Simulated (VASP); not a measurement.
# CoO (Fm-3m) in VASP: single point with PBE+U

Aim: the single point of CoO with PBE+U.

Everything below comes from runs of VASP 6.6.1. Logs are shortened: lines on timing, memory, paths and dates and some standing lists are left out, and cuts for length are marked.

## Step 1: The cell of the first run

Symmetry: Fm-3m, No. 225, cubic system. Conventional cell: a = 4.263 Å, b = 4.263 Å, c = 4.263 Å, α = 90.00°, β = 90.00°, γ = 90.00°. Co (site symmetry m-3m) has 6 O at 2.13 Å within 2.8 Å. O (site symmetry m-3m) has 6 Co at 2.13 Å within 2.8 Å.

## Step 2: Single point, PBE+U, collinear spin, ferromagnetic start

INCAR

```
PREC = Accurate ; ENCUT = 600
EDIFF = 1E-6 ; ISMEAR = 1
SIGMA = 0.15 ; LREAL = False
LASPH = True ; NELM = 200
ALGO = Normal ; ISIF = 2
LWAVE = False ; LCHARG = False
ISPIN = 2 ; MAGMOM = 1.8 0
LORBIT = 11 ; LMAXMIX = 4
LDAU = True ; LDAUTYPE = 2
LDAUL = 2 -1 ; LDAUU = 5 0
LDAUJ = 0 0 ; LDAUPRINT = 1
GGA = PE ; NBANDS = 18
GGA_COMPAT = False
```

KPOINTS

```
regular mesh
0
Gamma
  9 9 9
```

POSCAR

```
CoO
1.0
    0.0000000000      2.1315000000      2.1315000000
    2.1315000000      0.0000000000      2.1315000000
    2.1315000000      2.1315000000      0.0000000000
Co O
1 1
Direct
    0.0000000000      0.0000000000      0.0000000000
    0.5000000000      0.5000000000      0.5000000000
```

Potentials or basis: VASP PAW PBE potentials, release 64 (Co, O).

Launch:

```bash
> cat potpaw_PBE.64/Co/POTCAR potpaw_PBE.64/O/POTCAR > POTCAR
> mpirun -np 1 vasp_std > vasp.out
```

OUTCAR:

```text
PREC = Accurate
   ENCUT = 600
   EDIFF = 1E-6
   ISMEAR = 1
   LREAL = False
   LASPH = True
   NELM = 200
   ISIF = 2
   ISPIN = 2
   LORBIT = 11
   GGA = PE

 ion  position               nearest neighbor table
   1  0.000  0.000  0.000-   2 2.13   2 2.13   2 2.13   2 2.13   2 2.13   2 2.13
   2  0.500  0.500  0.500-   1 2.13   1 2.13   1 2.13   1 2.13   1 2.13   1 2.13

  LATTYP: Found a face centered cubic cell.
 ALAT       =     4.2630000000

  Lattice vectors:

 A1 = (   0.0000000000,   2.1315000000,   2.1315000000)
 A2 = (   2.1315000000,   0.0000000000,   2.1315000000)
 A3 = (   2.1315000000,   2.1315000000,   0.0000000000)

Analysis of symmetry for initial positions (statically):
=====================================================================
 Subroutine PRICEL returns:
 Original cell was already a primitive cell.

 Routine SETGRP: Setting up the symmetry group for a
 face centered cubic supercell.

 Subroutine GETGRP returns: Found 48 space group operations
 (whereof 48 operations were pure point group operations)
 out of a pool of 48 trial point group operations.

The static configuration has the point symmetry O_h .

Analysis of symmetry for dynamics (positions and initial velocities):
=====================================================================
 Subroutine PRICEL returns:
 Original cell was already a primitive cell.

 Routine SETGRP: Setting up the symmetry group for a
 face centered cubic supercell.

 Subroutine GETGRP returns: Found 48 space group operations
 (whereof 48 operations were pure point group operations)
 out of a pool of 48 trial point group operations.

The dynamic configuration has the point symmetry O_h .

Analysis of structural, dynamic, and magnetic symmetry:
=====================================================================
 Subroutine PRICEL returns:
 Original cell was already a primitive cell.

 Routine SETGRP: Setting up the symmetry group for a
 face centered cubic supercell.

 Subroutine GETGRP returns: Found 48 space group operations
 (whereof 48 operations were pure point group operations)
 out of a pool of 48 trial point group operations.

The overall configuration has the point symmetry O_h .

 Subroutine INISYM returns: Found 48 space group operations
 (whereof 48 operations are pure point group operations),
 and found     1 'primitive' translations

----------------------------------------------------------------------------------------

                                     Primitive cell

  volume of cell :      19.3681

  direct lattice vectors                    reciprocal lattice vectors
     0.000000000  2.131500000  2.131500000    -0.234576589  0.234576589  0.234576589
     2.131500000  0.000000000  2.131500000     0.234576589 -0.234576589  0.234576589
     2.131500000  2.131500000  0.000000000     0.234576589  0.234576589 -0.234576589

  length of vectors
     3.014396208  3.014396208  3.014396208     0.406298571  0.406298571  0.406298571

  position of ions in fractional coordinates (direct lattice)
     0.000000000  0.000000000  0.000000000
     0.500000000  0.500000000  0.500000000

  ion indices of the primitive-cell ions
   primitive index   ion index
                 1           1
                 2           2

----------------------------------------------------------------------------------------

 KPOINTS: regular mesh

Automatic generation of k-mesh.
 Grid dimensions read from file:
 generate k-points for:    9    9    9

 Generating k-lattice:

[... 62 lines left out ...]
   LREAL  =      F    real-space projection
   EDIFFG = 0.1E-04   stopping-criterion for IOM
   NSW    =      0    number of steps for IOM
   IBRION =     -1    ionic relax: 0-MD 1-quasi-New 2-CG
   NFREE  =      0    steps in history (QN), initial steepest desc. (CG)
   ISIF   =      2    stress and relaxation
   ISYM   =      2    0-nonsym 1-usesym 2-fastsym
   POTIM  = 0.5000    time-step for ionic-motion
   TEBEG  =    0.0;   TEEND  =   0.0 temperature during run
   PSTRESS=    0.0 pullay stress
   NELECT =      15.0000    total number of electrons
   NUPDOWN=      -1.0000    fix difference up-down
   EMIN   =  10.00;   EMAX   =-10.00  energy-range for DOS
   EFERMI =   0.00;   METHOD = LEGACY
   ISMEAR =     1;   SIGMA  =   0.15  broadening in eV -4-tet -1-fermi 0-gaus
   EFERMI_NEDOS =   21; number of points for ismear=-14 and -15
   IALGO  =     38    algorithm
   IMIX   =      4    mixing-type and parameters
     AMIX     =   0.40;   BMIX     =  1.00
     AMIX_MAG =   1.60;   BMIX_MAG =  1.00
  volume/ion in A,a.u.               =       9.68        65.35
  Fermi-wavevector in a.u.,A,eV,Ry     =   1.503407  2.841027 30.752334  2.260233
  Thomas-Fermi vector in A             =   2.614521
   LORBIT       =     11    0 simple, 1 ext, 2 COOP (PROOUT), +10 PAW based schemes
 LDA+U is selected, type is set to LDAUTYPE =  2
   angular momentum for each species LDAUL =     2   -1
   U (eV)           for each species LDAUU =   5.0  0.0
   J (eV)           for each species LDAUJ =   0.0  0.0
   GGA     = PE    functional components
   LHFCALC =     F    Hartree Fock is set to
   AEXX    =    0.0000 exact exchange contribution
   IVDW    =     0    specifies the selected vdW correction
   LEPSILON=     F    determine dielectric tensor
   LRPA    =     F    only Hartree local field effects (RPA)
 spin polarized calculation
 Methfessel and Paxton  Order N= 1 SIGMA  =   0.15
  energy-cutoff  :      600.00
  volume of cell :       19.37
 maximum number of plane-waves:       656
   NGX = 13   NGY = 13   NGZ = 13

atom =   1  type =  1  l = 2

 onsite density matrix

spin component  1

  0.9734 -0.0000 -0.0000 -0.0000 -0.0000
 -0.0000  0.9734  0.0000  0.0000 -0.0000
 -0.0000  0.0000  1.0195  0.0000 -0.0000
 -0.0000  0.0000  0.0000  0.9734  0.0000
 -0.0000 -0.0000 -0.0000  0.0000  1.0195

spin component  2

  0.6637 -0.0000 -0.0000 -0.0000  0.0000
 -0.0000  0.6637  0.0000 -0.0000  0.0000
 -0.0000  0.0000  0.1148 -0.0000  0.0000
 -0.0000 -0.0000 -0.0000  0.6637  0.0000
  0.0000  0.0000  0.0000  0.0000  0.1148

 occupancies and eigenvectors

  o =  0.1148  v =  0.0000  0.0000  0.0000  0.0000  0.0000  0.0000  0.0000 -1.0000  0.0000  0.0030      0.0000  0.0000  0.0000  0.0000  0.0000  0.0000  0.0000  0.0000  0.0000  0.0000
  o =  0.1148  v =  0.0000  0.0000  0.0000  0.0000  0.0000  0.0000  0.0000 -0.0030 -0.0000 -1.0000      0.0000  0.0000  0.0000  0.0000  0.0000  0.0000  0.0000  0.0000  0.0000  0.0000
  o =  0.6637  v =  0.0000  0.0000  0.0000  0.0000  0.0000  1.0000  0.0000  0.0000  0.0000  0.0000      0.0000  0.0000  0.0000  0.0000  0.0000  0.0000  0.0000  0.0000  0.0000  0.0000
  o =  0.6637  v =  0.0000  0.0000  0.0000  0.0000  0.0000  0.0000 -0.6570 -0.0000  0.7539 -0.0000      0.0000  0.0000  0.0000  0.0000  0.0000  0.0000  0.0000  0.0000  0.0000  0.0000
  o =  0.6637  v =  0.0000  0.0000  0.0000  0.0000  0.0000  0.0000 -0.7539 -0.0000 -0.6570 -0.0000      0.0000  0.0000  0.0000  0.0000  0.0000  0.0000  0.0000  0.0000  0.0000  0.0000
  o =  0.9734  v =  0.0000  0.9999  0.0000  0.0166  0.0000  0.0000  0.0000  0.0000  0.0000  0.0000      0.0000  0.0000  0.0000  0.0000  0.0000  0.0000  0.0000  0.0000  0.0000  0.0000
  o =  0.9734  v =  0.0000  0.0166  0.0000 -0.9999 -0.0000  0.0000  0.0000  0.0000  0.0000  0.0000      0.0000  0.0000  0.0000  0.0000  0.0000  0.0000  0.0000  0.0000  0.0000  0.0000
  o =  0.9734  v =  1.0000  0.0000  0.0000  0.0000  0.0000  0.0000  0.0000  0.0000  0.0000  0.0000      0.0000  0.0000  0.0000  0.0000  0.0000  0.0000  0.0000  0.0000  0.0000  0.0000
  o =  1.0195  v =  0.0000  0.0000  0.0075  0.0000 -1.0000  0.0000  0.0000  0.0000  0.0000  0.0000      0.0000  0.0000  0.0000  0.0000  0.0000  0.0000  0.0000  0.0000  0.0000  0.0000
  o =  1.0195  v =  0.0000 -0.0000  1.0000  0.0000  0.0075  0.0000  0.0000  0.0000  0.0000  0.0000      0.0000  0.0000  0.0000  0.0000  0.0000  0.0000  0.0000  0.0000  0.0000  0.0000

 number of electron      15.0000007 magnetization       3.0026171

 Free energy of the ion-electron system (eV)
  ---------------------------------------------------
  ext. energy  EPLUGINS =         0.00000000
  ---------------------------------------------------
  free energy    TOTEN  =       -10.49630618 eV

  energy without entropy =      -10.48739913  energy(sigma->0) =      -10.49333716

 E-fermi :   7.0633     XC(G=0): -12.3659

 val. band max:        7.0454494457   @ k =  -0.4444   0.4444   0.0000
 cond. band min:       7.0660282900   @ k =  -0.4444   0.4444   0.1111
 fundamental gap:      0.0205788443
 Fermi energy:         7.0633200209

 spin component 1

 k-point     1 :       0.0000    0.0000    0.0000
  band No.  band energies     occupation
      1     -12.0985      1.00000
      2       1.8204      1.00000
      3       1.8204      1.00000
      4       2.4043      1.00000
      5       2.4043      1.00000
      6       2.4043      1.00000
[... 1001 lines left out ...]
     17      39.2940      0.00000
     18      39.2941      0.00000

 [... further k-points ...]

------------------------ aborting loop because EDIFF is reached ----------------------------------------

  FORCE on cell =-STRESS in cart. coord.  units (eV):
  Direction    XX          YY          ZZ          XY          YZ          ZX
  --------------------------------------------------------------------------------------
  -------------------------------------------------------------------------------------
  Total       -0.3068604     -0.3068604     -0.3068604      0.0000000      0.0000000      0.0000000
  in kB      -25.3843164    -25.3843164    -25.3843164      0.0000000      0.0000000      0.0000000
  external PRESSURE =     -25.3843164 kB  Pullay stress =       0.0000000 kB

 VOLUME and BASIS-vectors are now :
 -----------------------------------------------------------------------------
  energy-cutoff  :      600.00
  volume of cell :       19.37
      direct lattice vectors                 reciprocal lattice vectors
     0.000000000  2.131500000  2.131500000    -0.234576589  0.234576589  0.234576589
     2.131500000  0.000000000  2.131500000     0.234576589 -0.234576589  0.234576589
     2.131500000  2.131500000  0.000000000     0.234576589  0.234576589 -0.234576589

 POSITION                                       TOTAL-FORCE (eV/Angst)
 -----------------------------------------------------------------------------------
      0.00000      0.00000      0.00000         0.000000     -0.000000      0.000000
      2.13150      2.13150      2.13150         0.000000      0.000000      0.000000
 -----------------------------------------------------------------------------------
    total drift:                                0.000000     -0.000000     -0.000000

  FREE ENERGIE OF THE ION-ELECTRON SYSTEM (eV)
  ---------------------------------------------------
  free  energy   TOTEN  =       -10.4963061774 eV

  energy  without entropy=      -10.4873991326  energy(sigma->0) =      -10.49333716

 total charge

# of ion       s       p       d       tot
------------------------------------------
    1        0.296   0.361   7.155   7.812
    2        1.549   3.452   0.000   5.001
--------------------------------------------------
tot          1.845   3.813   7.155  12.813

 magnetization (x)

# of ion       s       p       d       tot
------------------------------------------
    1        0.021   0.018   2.736   2.775
    2        0.020   0.213   0.000   0.233
--------------------------------------------------
tot          0.041   0.231   2.736   3.008
```

It took 34 s on 1 thread of Intel Xeon (Emerald Rapids), shared host; peak memory 0.16 GiB.

What came out:

```
Free energy                                           : -10.4963 eV
Pressure                                              : -2.5 GPa
Band gap on the k mesh                                : zero (filled and empty bands overlap)
Net moment                                            : 3.00 μB per cell
Site moments                                          : Co +2.77; O +0.23 μB
Valence electrons inside the program's atomic spheres : Co 7.81; O 5.00
```

Levels at points of the mesh, in eV from the Fermi level:
Spin up:
| k point | band 6 | band 7 | band 8 | band 9 | band 10 | band 11 | band 12 | band 13 |
| --- | --- | --- | --- | --- | --- | --- | --- | --- |
| (0.00, 0.00, 0.00) | -4.66 | -2.07 | -2.07 | -2.07 | 1.88 | 17.48 | 17.48 | 17.48 |
Spin down:
| k point | band 2 | band 3 | band 4 | band 5 | band 6 | band 7 | band 8 | band 9 | band 10 | band 11 |
| --- | --- | --- | --- | --- | --- | --- | --- | --- | --- | --- |
| (0.00, 0.00, 0.00) | -1.62 | -1.62 | -1.62 | -1.14 | -1.14 | -1.14 | 2.38 | 2.77 | 2.77 | 17.57 |

Eigenvalues of the final occupation matrices:
| site | spin | trace | eigenvalues |
| --- | --- | --- | --- |
| site 1 d | 1 | 4.96 | 0.97 0.97 0.97 1.02 1.02 |
| site 1 d | 2 | 2.22 | 0.11 0.11 0.66 0.66 0.66 |

Caveat: a cell with one magnetic atom can't hold antiferromagnetic order, which such compounds often take. The state reached can hang on the start; a lower one may exist.

The gap in the log of VASP goes by the Fermi energy; the results here count the filled bands.